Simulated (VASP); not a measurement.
The system is MgCd4S3.

```xyz
8
Lattice="4.4185 -4.4892 0.0000 4.4185 4.4892 0.0000 0.0000 0.0000 5.7353" Properties=species:S:1:pos:R:3 pbc="T T T"
Mg    0.0000    0.0000    0.0000
Cd    4.4185    2.0671    0.0000
Cd    4.4185   -2.0671    0.0000
Cd    4.4185    2.5983    2.8676
Cd    4.4185   -2.5983    2.8676
S     2.2093    2.2446    2.8676
S     2.2093   -2.2446    2.8676
S     0.0000    0.0000    2.8676
```

The cell was generated, and may not be a known phase.

| Property | Result |
| --- | --- |
| Program | VASP 6.6.1 |
| Task | relaxation of cell and atoms |
| Functional | PBE |
| Potentials or basis | VASP PAW PBE potentials, release 64 (Mg, Cd, S) |
| Cutoff | 600 eV |
| k mesh | 3 × 3 × 3 |
| Occupations | gaussian, width 0.2 eV |
| Spin | no spin polarisation |

At the start: pressure 24.3 GPa; volume 28.44 Å³/atom.

Question: How do energy, volume and symmetry change on relaxing?

Answer: Over 25 steps the energy falls by 1257.2 meV/atom and the volume is 39.36 Å³/atom (+38.4 %); space group Cmmm (No. 65, to 0.1 Å) before and after.

The path:
```csv
step,energy change (eV),largest force (eV/Å),pressure (GPa),volume (Å³)
1,0.0000,13.8196,24.27,227.53
2,-7.2580,0.7708,-3.13,389.52
3,-8.5713,0.5722,0.21,298.88
4,-8.5704,0.5949,0.07,300.42
5,-8.8166,0.6128,-0.62,302.35
6,-8.8970,0.6117,-0.94,303.66
7,-9.0016,0.6084,0.05,294.13
8,-9.0157,0.6179,0.64,289.38
9,-9.1317,0.6412,0.80,290.41
10,-9.3982,0.5924,1.33,292.95
11,-9.4887,0.1306,2.36,295.50
12,-9.5234,0.0783,2.21,296.87
13,-9.6125,0.1063,1.75,300.96
14,-9.7012,0.5943,0.85,308.97
15,-9.7013,0.7209,0.66,310.75
16,-9.7398,0.6399,0.57,311.35
17,-9.8386,0.4225,0.33,313.12
18,-9.9696,0.1946,-0.03,316.56
19,-10.0030,0.3750,-0.38,322.98
20,-10.0241,0.2208,-0.30,320.57
21,-10.0427,0.1759,-0.21,318.92
22,-10.0537,0.1122,-0.04,316.20
23,-10.0538,0.1156,-0.05,316.36
24,-10.0558,0.0911,-0.03,315.95
25,-10.0578,0.0630,0.04,314.90
```

Final structure:
```
Mg Cd S
1.0
     4.71548   -6.90744    0.00000
     4.71548    6.90744    0.00000
     0.00000    0.00000    4.83399
Mg Cd S
1 4 3
Cartesian
  0.0000 0.0000 0.0000
  4.7155 2.7566 0.0000
  4.7155 -2.7566 0.0000
  4.7155 4.2704 2.4170
  4.7155 -4.2704 2.4170
  2.3577 3.4537 2.4170
  2.3577 -3.4537 2.4170
  0.0000 0.0000 2.4170
```

Caveat: the volume moved by over 15 % at a fixed basis, so the end points are rough; the relaxation stopped at a loose force limit of 0.08 eV/Å, so its end isn't a converged minimum.

Run time: the PBE cell relaxation behind this (8 atoms in its input) took 28 min of wall time on one MPI rank of virtual AMD Turin. The command was `mpirun -np 1 vasp_std > vasp.out`. The host was shared with other jobs.
